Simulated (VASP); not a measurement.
## GaMo: relaxation of cell and atoms with PBE

GaMo:

```
Ga Mo
1.0
    -1.84783    1.84783    3.09135
     1.84783   -1.84783    3.09135
     1.84783    1.84783   -3.09135
Ga Mo
1 1
Direct
  0.50000 0.50000 0.00000
  0.00000 0.00000 0.00000
```

The cell was generated, and may not be a known phase.

```
Program                : VASP 6.6.1
Task                   : relaxation of cell and atoms
Functional             : PBE
Potentials or basis    : VASP PAW PBE potentials, release 64 (Ga_d, Mo_sv)
Cutoff                 : 600 eV
k mesh                 : 7 × 7 × 7
Occupations            : gaussian, width 0.2 eV
Spin                   : no spin polarisation
Dipole correction      : no
Further INCAR settings : ALGO = Normal; EDIFF = 1e-07; IBRION = 2; EDIFFG = -0.08; NSW = 36; ISIF = 3
```

```yaml
Relaxed_volume: 16.87 Å³/atom
Relaxed_cell: a = 3.626 Å, b = 3.626 Å, c = 3.626 Å, α = 119.94°, β = 119.94°, γ = 90.10°
Space_group_after_relaxing_to_0.1_Å: Fm-3m (No. 225)
Energy_gained_by_relaxing: 434.0 meV/atom
Ionic_steps: 10
Pressure_after_relaxing: 0.2 GPa
Band_gap_on_the_k_mesh: zero (an odd number of electrons rules out a gap without spin polarisation)
```

Stress tensor (GPa, compression positive):
```
-0.04  0.00  0.00
 0.00 -0.04  0.00
 0.00  0.00  0.59
```

Step by step:
| step | energy change (eV) | largest force (eV/Å) | pressure (GPa) | volume (Å³) |
| --- | --- | --- | --- | --- |
| 1 | 0.0000 | 0.0000 | -14.57 | 42.22 |
| 2 | -0.6648 | 0.0000 | 14.17 | 31.44 |
| 3 | -0.6955 | 0.0000 | 6.38 | 32.94 |
| 4 | -0.3359 | 0.0000 | 20.90 | 30.99 |
| 5 | -0.8312 | 0.0000 | 7.29 | 32.31 |
| 6 | -0.8321 | 0.0000 | 7.51 | 32.26 |
| 7 | -0.8324 | 0.0000 | -6.42 | 35.45 |
| 8 | -0.8670 | 0.0000 | -0.14 | 33.80 |
| 9 | -0.8670 | 0.0000 | 0.00 | 33.77 |
| 10 | -0.8680 | 0.0000 | 0.17 | 33.73 |

Final structure:
```yaml
crystal:
  lattice:
    - [-1.81441, 1.81441, 2.56150]
    - [1.81441, -1.81441, 2.56150]
    - [1.81441, 1.81441, -2.56150]
  atoms:
    - { symbol: Ga, position: [0.50000, 0.50000, 0.00000] }
    - { symbol: Mo, position: [0.00000, 0.00000, 0.00000] }
```

Levels at points of the mesh, in eV from the Fermi level:
```tsv
k point	band 10	band 11	band 12	band 13	band 14	band 15	band 16	band 17
(0.00, 0.00, 0.00)	-9.76	-1.15	-1.15	-1.14	-0.38	-0.37	5.15	5.16
```

Run time: 3 min on 1 thread of Intel Xeon 8481C (shared host), peak memory 0.22 GiB.

Caveat: the volume moved by over 15 % at a fixed basis, so the end points are rough.
